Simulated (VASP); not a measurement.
# In4Sb3As (P-4m2) in VASP: a series of runs, part 2 of 2

VASP 6.6.1. The steps go on from the part before.

## Step 4: Single point, PBE

This run uses another cell than the first one, of 34.75 Å³/atom.

Input file INCAR:

```
SYSTEM = In4Sb3As
  PREC = Accurate
  ENCUT = 520
  EDIFF = 1E-6
  ISMEAR = -1
  SIGMA = 0.02
  LREAL = .FALSE.
  LASPH = .TRUE.
  NELM = 80
  ALGO = Normal
  ISIF = 2
  LWAVE = .FALSE.
  LCHARG = .TRUE.
  GGA = PE
  LELF = .TRUE.
  LVHAR = .TRUE.
  NBANDS = 46
```

Input file KPOINTS:

```
regular mesh
0
G
  4 4 2
  0 0 0
```

Input file POSCAR:

```
In4Sb3As
1.0
    4.6213561205      0.0000000000      0.0000000000
    0.0000000000      4.6213561205      0.0000000000
    0.0000000000      0.0000000000     13.0169589769
As In Sb
1 4 3
Direct
    0.0000000000      0.0000000000      0.0000000000
    0.0000000000      0.5000000000      0.8873660036
    0.5000000000      0.0000000000      0.6293167863
    0.0000000000      0.5000000000      0.3706832137
    0.5000000000      0.0000000000      0.1126339964
    0.5000000000      0.5000000000      0.7582327341
    0.0000000000      0.0000000000      0.5000000000
    0.5000000000      0.5000000000      0.2417672659
```

Run with:

```
$ cat potpaw_PBE.64/As/POTCAR potpaw_PBE.64/In_d/POTCAR potpaw_PBE.64/Sb/POTCAR > POTCAR
$ mpirun -np 1 vasp_std > vasp.out
```

It took 3.2 min on 1 thread of AMD EPYC 7R43 (Zen 3), shared host; peak memory 0.38 GiB.

Results (log left out):

```
Free energy            : -28.2802 eV
Pressure               : 0.1 GPa
Largest force          : 0.004 eV/Å
Band gap on the k mesh : zero (filled and empty bands touch)
```

Forces in eV/Å, atoms in the order of the input:
```
As   0.000  0.000  0.000
In   0.000  0.000  0.004
In   0.000  0.000  0.000
In   0.000  0.000  0.000
In   0.000  0.000 -0.004
Sb   0.000  0.000 -0.002
Sb   0.000  0.000  0.000
Sb   0.000  0.000  0.002
```

Stress tensor (GPa, compression positive):
```
 0.24  0.00  0.00
 0.00  0.24  0.00
 0.00  0.00 -0.17
```

Levels at points of the mesh, in eV from the Fermi level:
```
           k point  band 33  band 34  band 35  band 36  band 37  band 38  band 39  band 40
(0.00, 0.00, 0.00)    -1.17    -0.68    -0.04     0.00     0.00     1.34     1.47     1.67
(0.50, 0.00, 0.00)    -0.93    -0.84    -0.81    -0.78     0.24     0.62     1.82     2.14
(0.50, 0.50, 0.00)    -2.12    -2.08    -2.08    -2.03     1.41     1.47     1.47     1.52
(0.00, 0.00, 0.50)    -0.61    -0.61    -0.38    -0.38     1.14     1.16     1.46     1.51
(0.50, 0.00, 0.50)    -1.45    -0.82    -0.81    -0.80     0.96     1.41     1.47     1.57
(0.50, 0.50, 0.50)    -2.35    -2.35    -2.29    -2.24     2.11     2.11     2.19     2.21
```

Caveat: semilocal functionals underestimate gaps, so a narrow gap can read as zero; spin-orbit coupling is left out, which moves the levels of the heavy elements.

## Step 5: Single point, PBE (35.79 Å³/atom)

This run uses another cell than the first one, of 35.79 Å³/atom.

Input file INCAR:

```
PREC = Accurate
ENCUT = 520
EDIFF = 1E-6
ISMEAR = -1
SIGMA = 0.02
LREAL = F
LASPH = T
NELM = 100
ALGO = Normal
ISIF = 2
LWAVE = F
LCHARG = F
GGA = PE
NBANDS = 46
```

Input file KPOINTS:

```
regular mesh
0
Gamma
  4 4 2
```

Edit POSCAR of step 4 so:

```diff
@@ -2,5 +2,5 @@
 1.0
-    4.6213561205      0.0000000000      0.0000000000
-    0.0000000000      4.6213561205      0.0000000000
-    0.0000000000      0.0000000000     13.0169589769
+    4.6671150976      0.0000000000      0.0000000000
+    0.0000000000      4.6671150976      0.0000000000
+    0.0000000000      0.0000000000     13.1458481411
 As In Sb
```

Run with:

```
$ cat potpaw_PBE.64/As/POTCAR potpaw_PBE.64/In_d/POTCAR potpaw_PBE.64/Sb/POTCAR > POTCAR
$ mpirun -np 1 vasp_std > vasp.out
```

Wall time 3.1 min (1 thread of AMD EPYC 7R43 (Zen 3), shared host); peak memory 0.38 GiB.

It converged, with:

* Free energy: -28.2578 eV
* Pressure: -1.0 GPa
* Largest force: 0.012 eV/Å
* Band gap on the k mesh: zero (filled and empty bands touch)

Forces on the atoms (eV/Å):
```
As   0.000  0.000  0.000
In   0.000  0.000 -0.012
In   0.000  0.000  0.002
In   0.000  0.000 -0.002
In   0.000  0.000  0.012
Sb   0.000  0.000 -0.001
Sb   0.000  0.000  0.000
Sb   0.000  0.000  0.001
```

Stress tensor (GPa, compression positive):
```
-0.86  0.00  0.00
 0.00 -0.86  0.00
 0.00  0.00 -1.24
```

Levels at points of the mesh, in eV from the Fermi level:
```
           k point  band 32  band 33  band 34  band 35  band 36  band 37  band 38  band 39  band 40  band 41
(0.00, 0.00, 0.00)    -1.11    -1.11    -0.82    -0.04     0.00     0.00     1.33     1.51     1.66     1.78
(0.50, 0.00, 0.00)    -0.89    -0.89    -0.80    -0.77    -0.74     0.20     0.57     1.76     2.07     3.85
(0.50, 0.50, 0.00)    -2.40    -2.03    -1.99    -1.99    -1.94     1.45     1.47     1.47     1.56     3.24
(0.00, 0.00, 0.50)    -1.67    -0.58    -0.58    -0.36    -0.36     1.10     1.11     1.42     1.50     1.94
(0.50, 0.00, 0.50)    -1.70    -1.40    -0.78    -0.77    -0.76     0.92     1.35     1.40     1.50     3.63
(0.50, 0.50, 0.50)    -2.25    -2.25    -2.25    -2.19    -2.15     2.09     2.09     2.21     2.22     2.30
```

Caveat: semilocal functionals underestimate gaps, so a narrow gap can read as zero; spin-orbit coupling is left out, which moves the levels of the heavy elements.

## Step 6: Single point, PBE (36.84 Å³/atom)

This run uses another cell than the first one, of 36.84 Å³/atom.

Input file INCAR:

```
SYSTEM = In4Sb3As
  ALGO = Normal
  EDIFF = 1E-7
  ENCUT = 520
  GGA = PE
  ISIF = 2
  ISMEAR = -1
  LASPH = .True.
  LCHARG = .False.
  LREAL = .False.
  LWAVE = .False.
  NBANDS = 46
  NELM = 60
  PREC = Accurate
  SIGMA = 0.02
```

Input file KPOINTS:

```
k-points
0
Gamma
  4 4 2
  0 0 0
```

Edit POSCAR of step 5 so:

```diff
@@ -2,5 +2,5 @@
 1.0
-    4.6671150976      0.0000000000      0.0000000000
-    0.0000000000      4.6671150976      0.0000000000
-    0.0000000000      0.0000000000     13.1458481411
+    4.7119939574      0.0000000000      0.0000000000
+    0.0000000000      4.7119939574      0.0000000000
+    0.0000000000      0.0000000000     13.2722582818
 As In Sb
```

Potentials or basis: VASP PAW PBE potentials, release 64 (As, In_d, Sb).

Run with:

```
$ cat potpaw_PBE.64/As/POTCAR potpaw_PBE.64/In_d/POTCAR potpaw_PBE.64/Sb/POTCAR > POTCAR
$ mpirun -np 1 vasp_std > vasp.out
```

OUTCAR:

```text
SYSTEM = In4Sb3As
   EDIFF = 1E-7
   ENCUT = 520
   GGA = PE
   ISIF = 2
   ISMEAR = -1
   LASPH = .True.
   LREAL = .False.
   NELM = 60
   PREC = Accurate

 ion  position               nearest neighbor table
   1  0.000  0.000  0.000-   2 2.79   5 2.79   2 2.79   5 2.79
   2  0.000  0.500  0.887-   1 2.79   1 2.79   6 2.91   6 2.91
   3  0.500  0.000  0.629-   6 2.91   6 2.91   7 2.91   7 2.91
   4  0.000  0.500  0.371-   8 2.91   8 2.91   7 2.91   7 2.91
   5  0.500  0.000  0.113-   1 2.79   1 2.79   8 2.91   8 2.91
   6  0.500  0.500  0.758-   3 2.91   3 2.91   2 2.91   2 2.91
[... 787 lines left out ...]
  Total       -3.2579150     -3.2579150     -3.9297396      0.0000000      0.0000000      0.0000000
  in kB      -17.7131606    -17.7131606    -21.3658454      0.0000000      0.0000000      0.0000000
  external PRESSURE =     -18.9307222 kB  Pullay stress =       0.0000000 kB

 VOLUME and BASIS-vectors are now :
 -----------------------------------------------------------------------------
  energy-cutoff  :      520.00
  volume of cell :      294.68
      direct lattice vectors                 reciprocal lattice vectors
     4.711993957  0.000000000  0.000000000     0.212224381  0.000000000  0.000000000
     0.000000000  4.711993957  0.000000000     0.000000000  0.212224381  0.000000000
     0.000000000  0.000000000 13.272258282     0.000000000  0.000000000  0.075345128

 POSITION                                       TOTAL-FORCE (eV/Angst)
 -----------------------------------------------------------------------------------
      0.00000      0.00000      0.00000         0.000000     -0.000000      0.000000
      0.00000      2.35600     11.77735         0.000000     -0.000000     -0.026398
      2.35600      0.00000      8.35245        -0.000000     -0.000000      0.004356
      0.00000      2.35600      4.91980         0.000000     -0.000000     -0.004356
      2.35600      0.00000      1.49491         0.000000     -0.000000      0.026398
      2.35600      2.35600     10.06346         0.000000      0.000000     -0.001436
      0.00000      0.00000      6.63613         0.000000     -0.000000      0.000000
      2.35600      2.35600      3.20880         0.000000     -0.000000      0.001436
 -----------------------------------------------------------------------------------
    total drift:                                0.000000      0.000000      0.000000

  FREE ENERGIE OF THE ION-ELECTRON SYSTEM (eV)
  ---------------------------------------------------
  free  energy   TOTEN  =       -28.1835003806 eV

  energy  without entropy=      -28.1813137079  energy(sigma->0) =      -28.18240704
```

OSZICAR:

```text
N       E                     dE             d eps       ncg     rms          rms(c)
DAV:   1     0.637836619460E+03    0.63784E+03   -0.30719E+04  1104   0.157E+03
DAV:   2     0.480596250234E+02   -0.58978E+03   -0.57545E+03  1116   0.403E+02
DAV:   3    -0.246427208873E+02   -0.72702E+02   -0.71160E+02  1300   0.163E+02
DAV:   4    -0.285443301367E+02   -0.39016E+01   -0.38800E+01  1320   0.390E+01
DAV:   5    -0.287116344970E+02   -0.16730E+00   -0.16725E+00  1484   0.784E+00    0.729E+00
DAV:   6    -0.281991283193E+02    0.51251E+00   -0.10255E+00  1500   0.814E+00    0.419E+00
DAV:   7    -0.281818113929E+02    0.17317E-01   -0.60509E-01  1600   0.373E+00    0.102E+00
DAV:   8    -0.281784653896E+02    0.33460E-02   -0.67873E-02  1468   0.206E+00    0.679E-01
DAV:   9    -0.281812646591E+02   -0.27993E-02   -0.91372E-03  1384   0.397E-01    0.366E-01
DAV:  10    -0.281830020434E+02   -0.17374E-02   -0.23884E-03  1296   0.272E-01    0.935E-02
DAV:  11    -0.281834173151E+02   -0.41527E-03   -0.49496E-04  1250   0.101E-01    0.284E-02
DAV:  12    -0.281834828949E+02   -0.65580E-04   -0.88855E-05  1566   0.491E-02    0.171E-02
DAV:  13    -0.281834989456E+02   -0.16051E-04   -0.36261E-05  1218   0.261E-02    0.105E-02
DAV:  14    -0.281835001470E+02   -0.12014E-05   -0.21609E-06  1288   0.767E-03    0.489E-03
DAV:  15    -0.281835002838E+02   -0.13681E-06   -0.48208E-07   980   0.267E-03    0.205E-03
DAV:  16    -0.281835003806E+02   -0.96763E-07   -0.17069E-07   926   0.204E-03
   1 F= -.28183500E+02 E0= -.28182407E+02  d E =-.218667E-02
```

stdout:

```text
POSCAR found type information on POSCAR AsInSb
 POSCAR found :  3 types and       8 ions
 scaLAPACK will be used
 LDA part: xc-table for (Slater+PW92), standard interpolation
 POSCAR, INCAR and KPOINTS ok, starting setup
 FFT: planning ... GRIDC
 FFT: planning ... GRID_SOFT
 FFT: planning ... GRID
 WAVECAR not read
 entering main loop
```

Run time: 3.6 min. Hardware: 1 thread of AMD EPYC 7R43 (Zen 3), shared host; peak memory 0.39 GiB.

Results:

```
Free energy            : -28.1835 eV
Pressure               : -1.9 GPa
Largest force          : 0.026 eV/Å
Band gap on the k mesh : zero (filled and empty bands touch)
```

Forces on the atoms (eV/Å):
```
As   0.000  0.000  0.000
In   0.000  0.000 -0.026
In   0.000  0.000  0.004
In   0.000  0.000 -0.004
In   0.000  0.000  0.026
Sb   0.000  0.000 -0.001
Sb   0.000  0.000  0.000
Sb   0.000  0.000  0.001
```

Levels at points of the mesh, in eV from the Fermi level:
```csv
k point,band 32,band 33,band 34,band 35,band 36,band 37,band 38,band 39,band 40,band 41
"(0.00, 0.00, 0.00)",-1.06,-1.06,-0.97,-0.04,0.00,0.00,1.33,1.55,1.65,1.78
"(0.50, 0.00, 0.00)",-0.85,-0.85,-0.76,-0.74,-0.71,0.17,0.51,1.70,1.99,3.84
"(0.50, 0.50, 0.00)",-2.29,-1.95,-1.91,-1.91,-1.86,1.46,1.46,1.49,1.60,3.14
"(0.00, 0.00, 0.50)",-1.60,-0.56,-0.56,-0.34,-0.34,1.04,1.05,1.39,1.49,1.93
"(0.50, 0.00, 0.50)",-1.63,-1.34,-0.75,-0.74,-0.73,0.88,1.28,1.34,1.43,3.62
"(0.50, 0.50, 0.50)",-2.16,-2.16,-2.16,-2.10,-2.06,2.06,2.06,2.23,2.23,2.27
```

Caveat: semilocal functionals underestimate gaps, so a narrow gap can read as zero; spin-orbit coupling is left out, which moves the levels of the heavy elements.

## Step 7: Summary

```csv
cell,gap on the mesh (eV),pressure (GPa),largest force (eV/Å)
"a = 4.527, b = 4.527, c = 12.751 Å, 8 atoms",none,2.9,0.05
"a = 4.575, b = 4.575, c = 12.885 Å, 8 atoms",none,1.4,0.02
"a = 4.621, b = 4.621, c = 13.017 Å, 8 atoms",none,0.1,-
"a = 4.667, b = 4.667, c = 13.146 Å, 8 atoms",none,-1.0,0.01
"a = 4.712, b = 4.712, c = 13.272 Å, 8 atoms",none,-1.9,0.03
```

Alike in all rows: task single point; level PBE; potentials or basis VASP PAW PBE potentials, release 64 (As, In_d, Sb); no spin polarisation; k mesh 4 × 4 × 2; cutoff (eV) 520; smearing fermi-dirac 0.02 eV.

Caveats: semilocal functionals underestimate gaps, so a narrow gap can read as zero; spin-orbit coupling is left out, which moves the levels of the heavy elements.

Total energies depend on the potentials used, so only differences within one code and one set of settings carry meaning.
